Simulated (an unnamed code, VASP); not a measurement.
# Two plane-wave programs on TiO2

The input POSCAR:

```
TiO2
1.0
    4.5840652953      0.0000000000      0.0000000000
    0.0000000000      4.5840652953      0.0000000000
    0.0000000000      0.0000000000      2.9513305177
Ti O
2 4
Direct
    0.0000000000      0.0000000000      0.0000000000
    0.5000000000      0.5000000000      0.5000000000
    0.3043112887      0.3043112887      0.0000000000
    0.6956887113      0.6956887113      0.0000000000
    0.1956887113      0.8043112887      0.5000000000
    0.8043112887      0.1956887113      0.5000000000
```

INCAR.step1

```
ALGO = Normal
EDIFF = 1E-5
ENCUT = 660
GGA = PE
GGA_COMPAT = False
ISMEAR = 0
LASPH = True
LCHARG = False
LREAL = False
LWAVE = True
NBANDS = 33
NELM = 120
PREC = Accurate
SIGMA = 0.02
```

INCAR.step2

```
ALGO = Normal
BPARAM = 11.95
CPARAM = 0.0093
EDIFF = 1E-6
ENCUT = 660
GGA_COMPAT = False
ISIF = 2
ISMEAR = 0
ISTART = 1
IVDW_NL = 2
LASPH = True
LCHARG = True
LELF = True
LMIXTAU = True
LREAL = False
LUSE_VDW = True
LVHAR = True
LWAVE = False
METAGGA = R2SCAN
NBANDS = 33
NELM = 120
PREC = Accurate
SIGMA = 0.02
```

KPOINTS

```
k-points
0
Gamma
  6 6 10
```

Input for the unnamed code:

```yaml
crystal:
  lattice:
    - [4.5840652953, 0.0, 0.0]
    - [0.0, 4.5840652953, 0.0]
    - [0.0, 0.0, 2.9513305177]
  atoms:
    - { symbol: Ti, position: [0.0, 0.0, 0.0] }
    - { symbol: Ti, position: [0.5, 0.5, 0.5] }
    - { symbol: O, position: [0.3043112887, 0.3043112887, 0.0] }
    - { symbol: O, position: [0.6956887113, 0.6956887113, 0.0] }
    - { symbol: O, position: [0.1956887113, 0.8043112887, 0.5] }
    - { symbol: O, position: [0.8043112887, 0.1956887113, 0.5] }
basis:
  ecutwfc: 500
kpoints:
  mp_grid: { grid: [6, 6, 10] }
  band_path:
    path:
      - [[0.0, 0.0, 0.0], [0.0, 0.5, 0.0], [0.5, 0.5, 0.0], [0.0, 0.0, 0.0], [0.0, 0.0, 0.5], [0.0, 0.5, 0.5], [0.5, 0.5, 0.5], [0.0, 0.0, 0.5]]
      - [[0.0, 0.5, 0.0], [0.0, 0.5, 0.5]]
      - [[0.5, 0.5, 0.0], [0.5, 0.5, 0.5]]
    npoints: 10
hamiltonian:
  xc: r2scan
  dispersion: rvv10
scf:
  occupations: { method: gaussian, width: 0.02 }
  n_extra_bands: 9
output:
  forces: true
  stress: true
  eigenvalues: true
```

Alike in both runs: task single point; functional r2SCAN; dispersion rVV10; k mesh 6 × 6 × 10; occupations gaussian, width 0.02 eV; no spin polarisation.

|  | VASP | unnamed code |
| --- | --- | --- |
| version | VASP 6.6.1 | unnamed code |
| potentials or method | VASP PAW PBE potentials, release 64 (Ti_sv, O) | scalar-relativistic, plane waves, PAW |
| plane-wave cutoff (eV) | 660 | 500 |
| valence electrons in the cell | 48 | 48 |

VASP gave:

- gap on the k mesh at the Fermi level (eV): 2.23
- least direct gap on the mesh (eV): 2.23
- pressure (GPa): 1.0
- traceless stress, the component that is largest in VASP (GPa): 0.45
- rms of the force components (eV/Å): 0.014

Problem. What did the unnamed code give for the same quantities?

Solution. gap on the k mesh at the Fermi level (eV): 2.22; least direct gap on the mesh (eV): 2.22; pressure (GPa): 0.0; traceless stress, the component that is largest in VASP (GPa): 0.00; rms of the force components (eV/Å): 0.001.

VASP's potentials were made for PBE, not for r2SCAN. Atom by atom the forces differ by 0.013 eV/Å (rms over components).

Cost of the runs:

- unnamed code: 1.6 s of wall time on 8 threads of an AMD EPYC 9R45 (Zen 5), started by `dft run input.yaml --threads 8 --pin off --max-ram 20480MiB --backend cpu --events-out ev --progress --plain --runs-dir out`.

Each time is that of a single run on a shared host, so it is rough. A time includes anything else that the run computed. The unnamed code was a development build. These times show the scale of the cost.
